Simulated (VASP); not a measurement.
# RbCN (Cm) in VASP: single point with PBEsol

Aim: the single point of RbCN with PBEsol.

All numbers are computed with VASP 6.6.1; they aren't measurements. Logs are shortened: lines on timing, memory, paths and dates and some standing lists are left out, and cuts for length are marked.

## 1. The cell of the first run

Symmetry: Cm, No. 8, monoclinic system. Conventional cell: a = 5.735 Å, b = 5.402 Å, c = 3.882 Å, α = 90.00°, β = 94.42°, γ = 90.00°. C (site symmetry m) has 1 N at 1.18 Å within 1.6 Å. N (site symmetry m) has 1 C at 1.18 Å within 1.6 Å. Rb (site symmetry m) has 8 C at 2.92 to 4.26 Å and 8 N at 3.07 to 4.09 Å and 6 Rb at 3.88 to 3.94 Å within 4.3 Å.

## 2. Single point, PBEsol

POSCAR

```
RbCN
1.0
    2.8677130000      2.7010650000      0.0000000000
    2.8677130000     -2.7010650000      0.0000000000
   -0.2991480000      0.0000000000     -3.8701140000
C N Rb
1 1 1
Direct
    0.4260000000      0.4260000000      0.6350000000
    0.5830000000      0.5830000000      0.4560000000
    0.0000000000      0.0000000000      0.0000000000
```

INCAR.step1

```
  PREC = Accurate
  ENCUT = 520
  EDIFF = 1E-6
  ISMEAR = 1
  SIGMA = 0.0828
  LREAL = F
  LASPH = T
  NELM = 120
  ALGO = Normal
  ISIF = 2
  LWAVE = F
  LCHARG = T
  GGA = PS
  NBANDS = 16
  GGA_COMPAT = F
  NEDOS = 2001
  LORBIT = 11
```

KPOINTS.step1

```
Automatic mesh
0
Gamma
  7 7 7
```

INCAR.step2

```
  PREC = Accurate
  ENCUT = 520
  EDIFF = 1E-6
  ISMEAR = -5
  SIGMA = 0.0828
  LREAL = F
  LASPH = T
  NELM = 120
  ALGO = Normal
  ISIF = 2
  LWAVE = F
  LCHARG = F
  GGA = PS
  LORBIT = 11
  NBANDS = 16
  NEDOS = 1001
  ICHARG = 11
  GGA_COMPAT = F
```

KPOINTS.step2

```
Automatic mesh
0
Gamma
  11 11 11
```

Potentials or basis: VASP PAW PBE potentials, release 64 (C, N, Rb_sv).

Launch:

```
cat potpaw_PBE.64/C/POTCAR potpaw_PBE.64/N/POTCAR potpaw_PBE.64/Rb_sv/POTCAR > POTCAR
cp INCAR.step1 INCAR
cp KPOINTS.step1 KPOINTS
mpirun -np 1 vasp_std > vasp.out
cp INCAR.step2 INCAR
cp KPOINTS.step2 KPOINTS
mpirun -np 1 vasp_std > vasp.out
```

OUTCAR:

```text
PREC = Accurate
   ENCUT = 520
   EDIFF = 1E-6
   ISMEAR = -5
   LREAL = F
   LASPH = T
   NELM = 120
   ISIF = 2
   GGA = PS
   LORBIT = 11
   ICHARG = 11

 ion  position               nearest neighbor table
   1  0.426  0.426  0.635-   2 1.18   3 2.92   3 3.06   3 3.06   3 3.33   3 3.48   3 3.70   3 3.70

   2  0.583  0.583  0.456-   1 1.18   3 3.07   3 3.08   3 3.24   3 3.24   3 3.48   3 3.48   3 3.66

   3  0.000  0.000  0.000-   1 2.92   1 3.06   1 3.06   2 3.07   2 3.08   2 3.24   2 3.24   1 3.33
                             1 3.48   2 3.48   2 3.48   2 3.66   1 3.70   1 3.70

  LATTYP: Found a base centered monoclinic cell.
 ALAT       =     5.7354260000
 B/A-ratio  =     0.9418881876
 C/A-ratio  =     0.6767864140
 COS(beta)  =    -0.0770670599

  Lattice vectors:

 A1 = (   2.8677130000,   2.7010650000,   0.0000000000)
 A2 = (   2.8677130000,  -2.7010650000,   0.0000000000)
 A3 = (  -0.2991480000,   0.0000000000,  -3.8701140000)

Analysis of symmetry for initial positions (statically):
=====================================================================
 Subroutine PRICEL returns:
 Original cell was already a primitive cell.

 Routine SETGRP: Setting up the symmetry group for a
 base centered monoclinic supercell.

 Subroutine GETGRP returns: Found  2 space group operations
 (whereof  2 operations were pure point group operations)
 out of a pool of  4 trial point group operations.

The static configuration has the point symmetry C_1h.

Analysis of symmetry for dynamics (positions and initial velocities):
=====================================================================
 Subroutine PRICEL returns:
 Original cell was already a primitive cell.

 Routine SETGRP: Setting up the symmetry group for a
 base centered monoclinic supercell.

 Subroutine GETGRP returns: Found  2 space group operations
 (whereof  2 operations were pure point group operations)
 out of a pool of  4 trial point group operations.

The dynamic configuration has the point symmetry C_1h.

 Subroutine INISYM returns: Found  2 space group operations
 (whereof  2 operations are pure point group operations),
 and found     1 'primitive' translations

----------------------------------------------------------------------------------------

                                     Primitive cell

  volume of cell :      59.9549

  direct lattice vectors                    reciprocal lattice vectors
     2.867713000  2.701065000  0.000000000     0.174354965  0.185112169 -0.013477107
     2.867713000 -2.701065000  0.000000000     0.174354965 -0.185112169 -0.013477107
    -0.299148000  0.000000000 -3.870114000     0.000000000  0.000000000 -0.258390321

  length of vectors
     3.939483467  3.939483467  3.881658395     0.254652314  0.254652314  0.258390321

  position of ions in fractional coordinates (direct lattice)
     0.426000000  0.426000000  0.635000000
     0.583000000  0.583000000  0.456000000
     0.000000000  0.000000000  0.000000000

  ion indices of the primitive-cell ions
   primitive index   ion index
                 1           1
                 2           2
                 3           3

----------------------------------------------------------------------------------------

 KPOINTS: Automatic mesh

Automatic generation of k-mesh.
 Grid dimensions read from file:
 generate k-points for:   11   11   11

 Generating k-lattice:

  Cartesian coordinates                     Fractional coordinates (reciprocal lattice)
     0.015850451  0.016828379 -0.001225192     0.090909091  0.000000000 -0.000000000
     0.015850451 -0.016828379 -0.001225192     0.000000000  0.090909091 -0.000000000
     0.000000000  0.000000000 -0.023490029     0.000000000  0.000000000  0.090909091

  Length of vectors
     0.023150210  0.023150210  0.023490029

  Shift w.r.t. Gamma in fractional coordinates (k-lattice)
     0.000000000  0.000000000  0.000000000

 TETIRR: Found   2001 inequivalent tetrahedra from     7986

 Subroutine IBZKPT returns following result:
 ===========================================

 Found    366 irreducible k-points:

 Following reciprocal coordinates:
            Coordinates               Weight
  0.000000  0.000000  0.000000      1.000000
  0.090909 -0.000000  0.000000      4.000000
  0.181818  0.000000  0.000000      4.000000
  0.272727 -0.000000 -0.000000      4.000000
  0.363636  0.000000 -0.000000      4.000000
  0.454545  0.000000 -0.000000      4.000000
[... 16 lines left out ...]
 -0.272727  0.181818  0.000000      4.000000
 -0.181818  0.181818  0.000000      2.000000
 [... further k-points ...]
   k-points           NKPTS =    366   k-points in BZ     NKDIM =    366   number of bands    NBANDS=     16
   number of dos      NEDOS =   1001   number of ions     NIONS =      3
   total plane-waves  NPLWV =  27000
   dimension x,y,z NGX =    30 NGY =   30 NGZ =   30
   dimension x,y,z NGXF=    60 NGYF=   60 NGZF=   60
   ions per type =               1   1   1
   NGX,Y,Z   is equivalent  to a cutoff of  12.66, 12.66, 12.85 a.u.
   NGXF,Y,Z  is equivalent  to a cutoff of  25.32, 25.32, 25.70 a.u.
 SYSTEM =  unknown system
   PREC   = accura    normal or accurate (medium, high low for compatibility)
   ISTART =      0    job   : 0-new  1-cont  2-samecut
   ICHARG =     11    charge: 1-file 2-atom 10-const
   ISPIN  =      1    spin polarized calculation?
   LNONCOLLINEAR =      F non collinear calculations
   LSORBIT =      F    spin-orbit coupling
   LASPH  =      T    aspherical Exc in radial PAW
   ENCUT  =  520.0 eV  38.22 Ry    6.18 a.u.   7.32  7.32  7.22*2*pi/ulx,y,z
   NELM   =    120;   NELMIN=  2; NELMDL=  0     # of ELM steps
   EDIFF  = 0.1E-05   stopping-criterion for ELM
   LREAL  =      F    real-space projection
   EDIFFG = 0.1E-04   stopping-criterion for IOM
   NSW    =      0    number of steps for IOM
   IBRION =     -1    ionic relax: 0-MD 1-quasi-New 2-CG
   NFREE  =      0    steps in history (QN), initial steepest desc. (CG)
   ISIF   =      2    stress and relaxation
   ISYM   =      2    0-nonsym 1-usesym 2-fastsym
   POTIM  = 0.5000    time-step for ionic-motion
   TEBEG  =    0.0;   TEEND  =   0.0 temperature during run
   PSTRESS=    0.0 pullay stress
   NELECT =      18.0000    total number of electrons
   NUPDOWN=      -1.0000    fix difference up-down
   EMIN   =  10.00;   EMAX   =-10.00  energy-range for DOS
   EFERMI =   0.00;   METHOD = LEGACY
   ISMEAR =    -5;   SIGMA  =   0.08  broadening in eV -4-tet -1-fermi 0-gaus
   EFERMI_NEDOS =   21; number of points for ismear=-14 and -15
   IALGO  =     38    algorithm
   IMIX   =      4    mixing-type and parameters
     AMIX     =   0.40;   BMIX     =  1.00
     AMIX_MAG =   1.60;   BMIX_MAG =  1.00
  volume/ion in A,a.u.               =      19.98       134.87
  Fermi-wavevector in a.u.,A,eV,Ry     =   1.096203  2.071523 16.349580  1.201660
  Thomas-Fermi vector in A             =   2.232540
   LORBIT       =     11    0 simple, 1 ext, 2 COOP (PROOUT), +10 PAW based schemes
   GGA     = PS    functional components
   LHFCALC =     F    Hartree Fock is set to
   AEXX    =    0.0000 exact exchange contribution
   IVDW    =     0    specifies the selected vdW correction
   LEPSILON=     F    determine dielectric tensor
   LRPA    =     F    only Hartree local field effects (RPA)
 non-spin polarized calculation
 Fermi weights with tetrahedron method with Bloechl corrections
  energy-cutoff  :      520.00
  volume of cell :       59.95
 maximum number of plane-waves:      1630
 NGX is ok and might be reduce to    30

 number of electron      17.9999998 magnetization

 Free energy of the ion-electron system (eV)
  ---------------------------------------------------
  ext. energy  EPLUGINS =         0.00000000
  ---------------------------------------------------
  free energy    TOTEN  =       -19.72927655 eV

  energy without entropy =      -19.72927655  energy(sigma->0) =      -19.72927655

 E-fermi :  -1.1963     XC(G=0):  -8.6583

 val. band max:       -1.2174660829   @ k =   0.4545   0.4545   0.4545
 cond. band min:       3.2739227587   @ k =   0.0000   0.0000   0.0000
 fundamental gap:      4.4913888415
 Fermi energy:        -1.1963216643

 k-point     1 :       0.0000    0.0000    0.0000
  band No.  band energies     occupation
      1     -25.4994      2.00000
      2     -16.8323      2.00000
      3      -9.4917      2.00000
      4      -9.4674      2.00000
      5      -9.4317      2.00000
      6      -4.3765      2.00000
[... 8 lines left out ...]
     15      10.7146      0.00000
     16      11.0390      0.00000

 k-point     2 :       0.0909   -0.0000    0.0000
  band No.  band energies     occupation
      1     -25.4963      2.00000
      2     -16.8317      2.00000
      3      -9.5160      2.00000
      4      -9.4655      2.00000
      5      -9.4332      2.00000
      6      -4.4337      2.00000
[... 8 lines left out ...]
     15      10.5750      0.00000
     16      10.8311      0.00000

 k-point     3 :       0.1818    0.0000    0.0000
  band No.  band energies     occupation
      1     -25.4880      2.00000
      2     -16.8302      2.00000
      3      -9.6070      2.00000
      4      -9.4518      2.00000
      5      -9.4165      2.00000
      6      -4.5823      2.00000
[... 8 lines left out ...]
     15      10.2268      0.00000
     16      10.3744      0.00000

 k-point     4 :       0.2727   -0.0000   -0.0000
  band No.  band energies     occupation
      1     -25.4771      2.00000
      2     -16.8283      2.00000
      3      -9.7282      2.00000
      4      -9.4317      2.00000
      5      -9.3887      2.00000
      6      -4.7667      2.00000
[... 8 lines left out ...]
     15       9.7951      0.00000
     16      10.0610      0.00000

 k-point     5 :       0.3636    0.0000   -0.0000
  band No.  band energies     occupation
      1     -25.4671      2.00000
      2     -16.8267      2.00000
      3      -9.8354      2.00000
      4      -9.4129      2.00000
      5      -9.3617      2.00000
      6      -4.9267      2.00000
[... 8 lines left out ...]
     15       9.4521      0.00000
     16      10.1376      0.00000

 k-point     6 :       0.4545    0.0000   -0.0000
  band No.  band energies     occupation
      1     -25.4610      2.00000
      2     -16.8259      2.00000
      3      -9.8971      2.00000
      4      -9.4016      2.00000
      5      -9.3453      2.00000
      6      -5.0180      2.00000
[... 8 lines left out ...]
     15       9.2842      0.00000
     16      10.5339      0.00000
[... 267 lines left out ...]
 k-point    21 :      -0.4545    0.1818    0.0000
  band No.  band energies     occupation
      1     -25.4509      2.00000
      2     -16.8067      2.00000
      3      -9.9197      2.00000
      4      -9.5688      2.00000
      5      -9.3507      2.00000
      6      -4.8822      2.00000
[... 8 lines left out ...]
     15       9.4907      0.00000
     16      10.1164      0.00000

 k-point    22 :      -0.3636    0.1818    0.0000
  band No.  band energies     occupation
      1     -25.4565      2.00000
      2     -16.8119      2.00000
      3      -9.8562      2.00000
      4      -9.5699      2.00000
      5      -9.3617      2.00000
      6      -4.7667      2.00000
[... 8 lines left out ...]
     15       9.3613      0.00000
     16      10.0722      0.00000

 k-point    23 :      -0.2727    0.1818    0.0000
  band No.  band energies     occupation
      1     -25.4661      2.00000
      2     -16.8189      2.00000
      3      -9.7447      2.00000
      4      -9.5714      2.00000
      5      -9.3818      2.00000
      6      -4.6289      2.00000
[... 8 lines left out ...]
     15       9.3340      0.00000
     16      10.0503      0.00000

 k-point    24 :      -0.1818    0.1818    0.0000
  band No.  band energies     occupation
      1     -25.4767      2.00000
      2     -16.8255      2.00000
      3      -9.6339      2.00000
      4      -9.5561      2.00000
      5      -9.4036      2.00000
      6      -4.5297      2.00000
[... 8 lines left out ...]
     15       9.5834      0.00000
     16      10.1744      0.00000

 [... further k-points ...]
[... 5 lines left out ...]
  --------------------------------------------------------------------------------------
  -------------------------------------------------------------------------------------
  Total        0.9478104      0.4036354      0.7634566      0.0000000      0.0000000      0.3886496
  in kB       25.3283884     10.7863698     20.4018923      0.0000000      0.0000000     10.3859048
  external PRESSURE =      18.8388835 kB  Pullay stress =       0.0000000 kB

 VOLUME and BASIS-vectors are now :
 -----------------------------------------------------------------------------
  energy-cutoff  :      520.00
  volume of cell :       59.95
      direct lattice vectors                 reciprocal lattice vectors
     2.867713000  2.701065000  0.000000000     0.174354965  0.185112169 -0.013477107
     2.867713000 -2.701065000  0.000000000     0.174354965 -0.185112169 -0.013477107
    -0.299148000  0.000000000 -3.870114000     0.000000000  0.000000000 -0.258390321

 POSITION                                       TOTAL-FORCE (eV/Angst)
 -----------------------------------------------------------------------------------
      2.25333      0.00000     -2.45752         0.035468      0.000000      0.223378
      3.20734      0.00000     -1.76477         0.193803      0.000000      0.112301
      0.00000      0.00000      0.00000        -0.229271      0.000000     -0.335680
 -----------------------------------------------------------------------------------
    total drift:                               -0.000161     -0.000000     -0.000109

  FREE ENERGIE OF THE ION-ELECTRON SYSTEM (eV)
  ---------------------------------------------------
  free  energy   TOTEN  =       -19.7292765468 eV

  energy  without entropy=      -19.7292765468  energy(sigma->0) =      -19.72927655

 total charge

# of ion       s       p       d       tot
------------------------------------------
    1        0.975   1.581   0.000   2.557
    2        1.316   2.533   0.000   3.849
    3        1.938   5.354   0.027   7.320
--------------------------------------------------
tot          4.230   9.469   0.027  13.725
```

It took 3.5 min on 1 thread of Intel Xeon (Emerald Rapids), shared host; peak memory 0.45 GiB.

Results:

| Property | Result |
| --- | --- |
| Valence electrons inside the program's atomic spheres | C 2.56; N 3.85; Rb 7.32 |

Levels at points of the mesh, in eV from the valence-band top:
```csv
k point,band 5,band 6,band 7,band 8,band 9,band 10,band 11,band 12,band 13,band 14
"(0.00, 0.00, 0.00)",-8.21,-3.16,-1.53,-1.46,-1.39,4.49,4.57,7.72,8.93,9.06
```

Caveat: the PAW data sets were made with another functional, which shifts forces and pressure a little.
